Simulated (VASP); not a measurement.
A run of VASP 6.6.1:

INCAR

```
PREC = Accurate
ENCUT = 520
EDIFF = 1E-7
ISMEAR = -1
SIGMA = 0.1
LREAL = F
LASPH = T
NELM = 100
ALGO = Normal
ISIF = 2
LWAVE = F
LCHARG = F
GGA = PS
NBANDS = 21
```

KPOINTS

```
Automatic mesh
0
Gamma
  20 20 20
```

The input POSCAR:

```
Ge
1.0
   -1.9346802089      1.9346802089      1.0486167091
    1.9346802089     -1.9346802089      1.0486167091
    1.9346802089      1.9346802089     -1.0486167091
Ge
2
Direct
   -0.3750000000     -0.1250000000     -0.2500000000
    0.3750000000      0.1250000000      0.2500000000
```

Potentials or basis: VASP PAW PBE potentials, release 64 (Ge_d).

The run is started by

```bash
$ cat potpaw_PBE.64/Ge_d/POTCAR > POTCAR
$ mpirun -np 1 vasp_std > vasp.out
```

Hardware: 1 thread of Intel(R) Xeon(R) Platinum 8375C CPU @ 2.90GHz (Ice Lake) (shared host).

Q: Estimate the wall time of this run.

A: Run time: 2.9 min on 1 thread of Intel(R) Xeon(R) Platinum 8375C CPU @ 2.90GHz (Ice Lake) (shared host), peak memory 0.28 GiB. Counts: scf iterations 12, k points 641.
